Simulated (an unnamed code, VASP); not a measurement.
**Two plane-wave programs on Li2O**

File INCAR:

```
PREC = Accurate
ENCUT = 750
EDIFF = 1E-6
ISMEAR = 0
SIGMA = 0.022
LREAL = F
LASPH = T
NELM = 120
ALGO = Normal
ISIF = 2
LWAVE = F
LCHARG = F
GGA = PE
NBANDS = 13
GGA_COMPAT = F
```

Contents of KPOINTS:

```
Automatic mesh
0
Gamma
  10 10 10
```

The input POSCAR:

```
Li2O
1.0
    0.0000000000      2.3268543819      2.3268543819
    2.3268543819      0.0000000000      2.3268543819
    2.3268543819      2.3268543819      0.0000000000
O Li
1 2
Direct
    0.0000000000      0.0000000000      0.0000000000
    0.2500000000      0.2500000000      0.2500000000
    0.7500000000      0.7500000000      0.7500000000
```

File input.yaml:

```yaml
crystal:
  lattice:
    - [0.0, 2.3268543819, 2.3268543819]
    - [2.3268543819, 0.0, 2.3268543819]
    - [2.3268543819, 2.3268543819, 0.0]
  atoms:
    - { symbol: O, position: [0.0, 0.0, 0.0] }
    - { symbol: Li, position: [0.25, 0.25, 0.25] }
    - { symbol: Li, position: [0.75, 0.75, 0.75] }
hamiltonian:
  xc: pbe
  pseudopotentials: { kind: paw }
kpoints:
  mp_grid: { grid: [10, 10, 10] }
scf:
  occupations: { method: gaussian, width: 0.022 }
output:
  forces: true
  stress: true
  eigenvalues: true
```

Alike in both runs: task single point; functional PBE; k mesh 10 × 10 × 10; occupations gaussian, width 0.022 eV; no spin polarisation.

|  | VASP | unnamed code |
| --- | --- | --- |
| version | VASP 6.6.1 | unnamed code |
| potentials or method | VASP PAW PBE potentials, release 64 (O, Li_sv) | unnamed-code PAW |
| plane-wave cutoff (eV) | 750 | 420 |
| valence electrons in the cell | 12 | 12 |

The unnamed code gave:

| Quantity | Value |
| --- | --- |
| gap on the k mesh at the Fermi level (eV) | 4.95 |
| least direct gap on the mesh (eV) | 5.11 |
| pressure (GPa) | -1.4 |

Which values does VASP return?

gap on the k mesh at the Fermi level (eV): 4.94; least direct gap on the mesh (eV): 5.11; pressure (GPa): -1.7.

Cost of the runs:

|  | VASP | unnamed code |
| --- | --- | --- |
| wall time | not given | 0.29 s |
| run on | 1 core | 2 threads |
| processor | Intel Xeon 6975P-C | Intel Xeon 6975P-C (Granite Rapids) |
| launch command | `mpirun -np 1 vasp_std > vasp.out` | `dft run input.yaml --threads 2 --pin off --max-ram 5632MiB --backend cpu --events-out ev --progress --plain --runs-dir out` |

Each run was timed once on a shared host, so it is rough. A time includes anything else that the run computed. The unnamed code was a development build. These times show the scale of the cost.
